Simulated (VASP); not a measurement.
# V (P6_3/mmc) in VASP: further runs

V is run at these levels: PBEsol; tasks: single point, relaxation of cell and atoms.

All numbers are computed with VASP 6.6.1; they aren't measurements. Logs are shortened: lines on timing, memory, paths and dates and some standing lists are left out, and cuts for length are marked.

## (1) The cell of the first run

It takes space group P6_3/mmc (No. 194, hexagonal). Conventional cell: a = 2.812 Å, b = 2.812 Å, c = 4.451 Å, α = 90.00°, β = 90.00°, γ = 120.00°. Within 3.6 Å of V (site symmetry -6m2) lie 12 V at 2.76 to 2.81 Å.

This isn't the form of V at room conditions, which is bcc.

## (2) Single point, PBEsol, collinear spin, ferromagnetic start

The input, INCAR:

```
PREC = Accurate
ENCUT = 520
EDIFF = 1E-6
ISMEAR = 0
SIGMA = 0.1
LREAL = False
LASPH = True
NELM = 150
ALGO = Normal
ISIF = 2
LWAVE = False
LCHARG = False
ISPIN = 2
MAGMOM = 2 2
LORBIT = 11
LMAXMIX = 4
GGA = PS
NBANDS = 24
```

The input, KPOINTS:

```
Automatic mesh
0
Gamma
  6 6 4
```

The input, POSCAR:

```
V
1.0
    2.8123009028      0.0000000000      0.0000000000
   -1.4061504514      2.4355240250      0.0000000000
    0.0000000000      0.0000000000      4.4514859626
V
2
Direct
    0.3333333333      0.6666666667      0.2500000000
    0.6666666667      0.3333333333      0.7500000000
```

Potentials or basis: VASP PAW PBE potentials, release 64 (V_sv).

On the command line:

```
> cat potpaw_PBE.64/V_sv/POTCAR > POTCAR
> mpirun -np 1 vasp_std > vasp.out
```

OUTCAR:

```text
PREC = Accurate
   ENCUT = 520
   EDIFF = 1E-6
   ISMEAR = 0
   LREAL = False
   LASPH = True
   NELM = 150
   ISIF = 2
   ISPIN = 2
   LORBIT = 11
   GGA = PS

 ion  position               nearest neighbor table
   1  0.333  0.667  0.250-   2 2.76   2 2.76   2 2.76   2 2.76   2 2.76   2 2.76
   2  0.667  0.333  0.750-   1 2.76   1 2.76   1 2.76   1 2.76   1 2.76   1 2.76

  LATTYP: Found a hexagonal cell.
 ALAT       =     2.8123009028
 C/A-ratio  =     1.5828626155

  Lattice vectors:

 A1 = (   2.8123009028,   0.0000000000,   0.0000000000)
 A2 = (  -1.4061504514,   2.4355240250,   0.0000000000)
 A3 = (   0.0000000000,   0.0000000000,   4.4514859626)

Analysis of symmetry for initial positions (statically):
=====================================================================
 Subroutine PRICEL returns:
 Original cell was already a primitive cell.

 Routine SETGRP: Setting up the symmetry group for a
 hexagonal supercell.

 Subroutine GETGRP returns: Found 24 space group operations
 (whereof 12 operations were pure point group operations)
 out of a pool of 24 trial point group operations.

The static configuration has the point symmetry D_3d.
 The point group associated with its full space group is D_6h.

Analysis of symmetry for dynamics (positions and initial velocities):
=====================================================================
 Subroutine PRICEL returns:
 Original cell was already a primitive cell.

 Routine SETGRP: Setting up the symmetry group for a
 hexagonal supercell.

 Subroutine GETGRP returns: Found 24 space group operations
 (whereof 12 operations were pure point group operations)
 out of a pool of 24 trial point group operations.

The dynamic configuration has the point symmetry D_3d.
 The point group associated with its full space group is D_6h.

Analysis of structural, dynamic, and magnetic symmetry:
=====================================================================
 Subroutine PRICEL returns:
 Original cell was already a primitive cell.

 Routine SETGRP: Setting up the symmetry group for a
 hexagonal supercell.

 Subroutine GETGRP returns: Found 24 space group operations
 (whereof 12 operations were pure point group operations)
 out of a pool of 24 trial point group operations.

The overall configuration has the point symmetry D_3d.
 The point group associated with its full space group is D_6h.

 Subroutine INISYM returns: Found 24 space group operations
 (whereof 12 operations are pure point group operations),
 and found     1 'primitive' translations

----------------------------------------------------------------------------------------

                                     Primitive cell

  volume of cell :      30.4901

  direct lattice vectors                    reciprocal lattice vectors
     2.812300903  0.000000000  0.000000000     0.355580727  0.205294629  0.000000000
    -1.406150451  2.435524025  0.000000000     0.000000000  0.410589257  0.000000000
     0.000000000  0.000000000  4.451485963     0.000000000  0.000000000  0.224644087

  length of vectors
     2.812300903  2.812300903  4.451485963     0.410589257  0.410589257  0.224644087

  position of ions in fractional coordinates (direct lattice)
     0.333333333  0.666666667  0.250000000
     0.666666667  0.333333333  0.750000000

  ion indices of the primitive-cell ions
   primitive index   ion index
                 1           1
                 2           2

----------------------------------------------------------------------------------------

 KPOINTS: Automatic mesh

Automatic generation of k-mesh.
 Grid dimensions read from file:
 generate k-points for:    6    6    4

 Generating k-lattice:

  Cartesian coordinates                     Fractional coordinates (reciprocal lattice)
     0.059263455  0.034215771  0.000000000     0.166666667  0.000000000  0.000000000
     0.000000000  0.068431543  0.000000000     0.000000000  0.166666667  0.000000000
     0.000000000  0.000000000  0.056161022     0.000000000  0.000000000  0.250000000

  Length of vectors
     0.068431543  0.068431543  0.056161022

  Shift w.r.t. Gamma in fractional coordinates (k-lattice)
     0.000000000  0.000000000  0.000000000

 Subroutine IBZKPT returns following result:
 ===========================================

 Found     21 irreducible k-points:

 Following reciprocal coordinates:
            Coordinates               Weight
  0.000000  0.000000  0.000000      1.000000
  0.166667  0.000000  0.000000      6.000000
  0.333333  0.000000  0.000000      6.000000
  0.500000  0.000000  0.000000      3.000000
  0.166667  0.166667  0.000000      6.000000
  0.333333  0.166667  0.000000     12.000000
[... 13 lines left out ...]
  0.333333  0.166667  0.500000     12.000000
  0.333333  0.333333  0.500000      2.000000
   k-points           NKPTS =     21   k-points in BZ     NKDIM =     21   number of bands    NBANDS=     24
   number of dos      NEDOS =    301   number of ions     NIONS =      2
   total plane-waves  NPLWV =  20736
   dimension x,y,z NGX =    24 NGY =   24 NGZ =   36
   dimension x,y,z NGXF=    48 NGYF=   48 NGZF=   72
   ions per type =               2
   NGX,Y,Z   is equivalent  to a cutoff of  14.19, 14.19, 13.44 a.u.
   NGXF,Y,Z  is equivalent  to a cutoff of  28.37, 28.37, 26.89 a.u.
 SYSTEM =  unknown system
   PREC   = accura    normal or accurate (medium, high low for compatibility)
   ISTART =      0    job   : 0-new  1-cont  2-samecut
   ICHARG =      2    charge: 1-file 2-atom 10-const
   ISPIN  =      2    spin polarized calculation?
   LNONCOLLINEAR =      F non collinear calculations
   LSORBIT =      F    spin-orbit coupling
   LASPH  =      T    aspherical Exc in radial PAW
   ENCUT  =  520.0 eV  38.22 Ry    6.18 a.u.   5.23  5.23  8.28*2*pi/ulx,y,z
   NELM   =    150;   NELMIN=  2; NELMDL= -5     # of ELM steps
   EDIFF  = 0.1E-05   stopping-criterion for ELM
   LREAL  =      F    real-space projection
   EDIFFG = 0.1E-04   stopping-criterion for IOM
   NSW    =      0    number of steps for IOM
   IBRION =     -1    ionic relax: 0-MD 1-quasi-New 2-CG
   NFREE  =      0    steps in history (QN), initial steepest desc. (CG)
   ISIF   =      2    stress and relaxation
   ISYM   =      2    0-nonsym 1-usesym 2-fastsym
   POTIM  = 0.5000    time-step for ionic-motion
   TEBEG  =    0.0;   TEEND  =   0.0 temperature during run
   PSTRESS=    0.0 pullay stress
   NELECT =      26.0000    total number of electrons
   NUPDOWN=      -1.0000    fix difference up-down
   EMIN   =  10.00;   EMAX   =-10.00  energy-range for DOS
   EFERMI =   0.00;   METHOD = LEGACY
   ISMEAR =     0;   SIGMA  =   0.10  broadening in eV -4-tet -1-fermi 0-gaus
   EFERMI_NEDOS =   21; number of points for ismear=-14 and -15
   IALGO  =     38    algorithm
   IMIX   =      4    mixing-type and parameters
     AMIX     =   0.40;   BMIX     =  1.00
     AMIX_MAG =   1.60;   BMIX_MAG =  1.00
  volume/ion in A,a.u.               =      15.25       102.88
  Fermi-wavevector in a.u.,A,eV,Ry     =   1.552433  2.933673 32.790698  2.410048
  Thomas-Fermi vector in A             =   2.656809
   LORBIT       =     11    0 simple, 1 ext, 2 COOP (PROOUT), +10 PAW based schemes
   GGA     = PS    functional components
   LHFCALC =     F    Hartree Fock is set to
   AEXX    =    0.0000 exact exchange contribution
   IVDW    =     0    specifies the selected vdW correction
   LEPSILON=     F    determine dielectric tensor
   LRPA    =     F    only Hartree local field effects (RPA)
 spin polarized calculation
 Gauss-broadening in eV      SIGMA  =   0.10
  energy-cutoff  :      520.00
  volume of cell :       30.49
 maximum number of plane-waves:       840
 NGX is ok and might be reduce to    24
   NGX = 11   NGY = 11   NGZ = 17

 number of electron      26.0000002 magnetization       0.5094616

 Free energy of the ion-electron system (eV)
  ---------------------------------------------------
  ext. energy  EPLUGINS =         0.00000000
  ---------------------------------------------------
  free energy    TOTEN  =       -18.37067610 eV

  energy without entropy =      -18.34530852  energy(sigma->0) =      -18.35799231

 E-fermi :   8.5043     XC(G=0): -12.3845

 val. band max:        8.5019323415   @ k =   0.0000   0.0000   0.0000
 cond. band min:       8.5079446193   @ k =   0.3333   0.0000   0.0000
 fundamental gap:      0.0060122778
 Fermi energy:         8.5042570901

 spin component 1

 k-point     1 :       0.0000    0.0000    0.0000
  band No.  band energies     occupation
      1     -55.5666      1.00000
      2     -55.4385      1.00000
      3     -29.7302      1.00000
      4     -29.2678      1.00000
      5     -29.2678      1.00000
      6     -29.1738      1.00000
[... 16 lines left out ...]
     23      27.4771      0.00000
     24      27.8279      0.00000
[... 516 lines left out ...]
      1     -55.4275      1.00000
      2     -55.4275      1.00000
      3     -29.6373      1.00000
      4     -29.6373      1.00000
      5     -29.5125      1.00000
      6     -29.5125      1.00000
[... 16 lines left out ...]
     23      18.2111      0.00000
     24      18.2111      0.00000
 Fermi energy:         8.5042570901

 spin component 2

 k-point     1 :       0.0000    0.0000    0.0000
  band No.  band energies     occupation
      1     -55.3608      1.00000
      2     -55.2326      1.00000
      3     -29.5046      1.00000
      4     -29.0743      1.00000
      5     -29.0743      1.00000
      6     -28.9802      1.00000
[... 16 lines left out ...]
     23      27.6014      0.00000
     24      27.9445      0.00000
[... 517 lines left out ...]
      2     -55.2214      1.00000
      3     -29.4356      1.00000
      4     -29.4356      1.00000
      5     -29.3195      1.00000
      6     -29.3195      1.00000
[... 16 lines left out ...]
     23      18.3801      0.00000
     24      18.3801      0.00000

------------------------ aborting loop because EDIFF is reached ----------------------------------------

  FORCE on cell =-STRESS in cart. coord.  units (eV):
  Direction    XX          YY          ZZ          XY          YZ          ZX
  --------------------------------------------------------------------------------------
  -------------------------------------------------------------------------------------
  Total       -3.8854322     -3.8854322     -2.8205501      0.0000000     -0.0000000      0.0000000
  in kB     -204.1694256   -204.1694256   -148.2126195      0.0000000     -0.0000000      0.0000000
  external PRESSURE =    -185.5171569 kB  Pullay stress =       0.0000000 kB

 VOLUME and BASIS-vectors are now :
 -----------------------------------------------------------------------------
  energy-cutoff  :      520.00
  volume of cell :       30.49
      direct lattice vectors                 reciprocal lattice vectors
     2.812300903  0.000000000  0.000000000     0.355580727  0.205294629  0.000000000
    -1.406150451  2.435524025  0.000000000     0.000000000  0.410589257  0.000000000
     0.000000000  0.000000000  4.451485963     0.000000000  0.000000000  0.224644087

 POSITION                                       TOTAL-FORCE (eV/Angst)
 -----------------------------------------------------------------------------------
     -0.00000      1.62368      1.11287        -0.000000     -0.000000      0.000000
      1.40615      0.81184      3.33861         0.000000      0.000000      0.000000
 -----------------------------------------------------------------------------------
    total drift:                               -0.000000      0.000000     -0.000000

  FREE ENERGIE OF THE ION-ELECTRON SYSTEM (eV)
  ---------------------------------------------------
  free  energy   TOTEN  =       -18.3706761000 eV

  energy  without entropy=      -18.3453085188  energy(sigma->0) =      -18.35799231

 total charge

# of ion       s       p       d       tot
------------------------------------------
    1        2.317   6.187   2.964  11.469
    2        2.317   6.187   2.964  11.469
--------------------------------------------------
tot          4.634  12.375   5.928  22.937

 magnetization (x)

# of ion       s       p       d       tot
------------------------------------------
    1        0.002   0.009   0.208   0.218
    2        0.002   0.009   0.208   0.218
--------------------------------------------------
tot          0.004   0.017   0.415   0.437
```

It took 66 s on 1 thread of Intel Xeon 8259CL, shared host; peak memory 0.17 GiB.

Results:

```yaml
Free_energy: -18.3707 eV
Pressure: -18.6 GPa
Net_moment: 0.51 μB per cell
Site_moments: V +0.22 μB
Valence_electrons_inside_the_program's_atomic_spheres: V 11.47
```

Levels at points of the mesh, in eV from the Fermi level:
Spin up:
| k point | band 11 | band 12 | band 13 | band 14 | band 15 | band 16 |
| --- | --- | --- | --- | --- | --- | --- |
| (0.00, 0.00, 0.00) | 0.00 | 0.00 | 0.19 | 0.46 | 0.46 | 0.75 |
| (0.50, 0.00, 0.00) | -2.38 | -0.95 | -0.22 | 0.03 | 0.50 | 2.41 |
| (0.00, 0.00, 0.50) | -0.49 | -0.49 | -0.09 | -0.09 | -0.09 | -0.09 |
| (0.50, 0.00, 0.50) | -1.44 | -1.44 | 1.00 | 1.00 | 1.08 | 1.08 |
Spin down:
| k point | band 9 | band 10 | band 11 | band 12 | band 13 | band 14 | band 15 | band 16 |
| --- | --- | --- | --- | --- | --- | --- | --- | --- |
| (0.00, 0.00, 0.00) | -6.63 | -3.02 | 0.18 | 0.18 | 0.42 | 0.64 | 0.64 | 0.87 |
| (0.50, 0.00, 0.00) | -2.69 | -2.59 | -2.22 | -0.80 | -0.03 | 0.21 | 0.72 | 2.61 |
| (0.00, 0.00, 0.50) | -4.66 | -4.66 | -0.28 | -0.28 | 0.09 | 0.09 | 0.09 | 0.09 |
| (0.50, 0.00, 0.50) | -2.91 | -2.91 | -1.26 | -1.26 | 1.19 | 1.19 | 1.24 | 1.24 |

Caveat: the k points lie up to 0.43 Å⁻¹ apart; the PAW data sets were made with another functional, which shifts forces and pressure a little.

(Continued in part 2 of 2.)
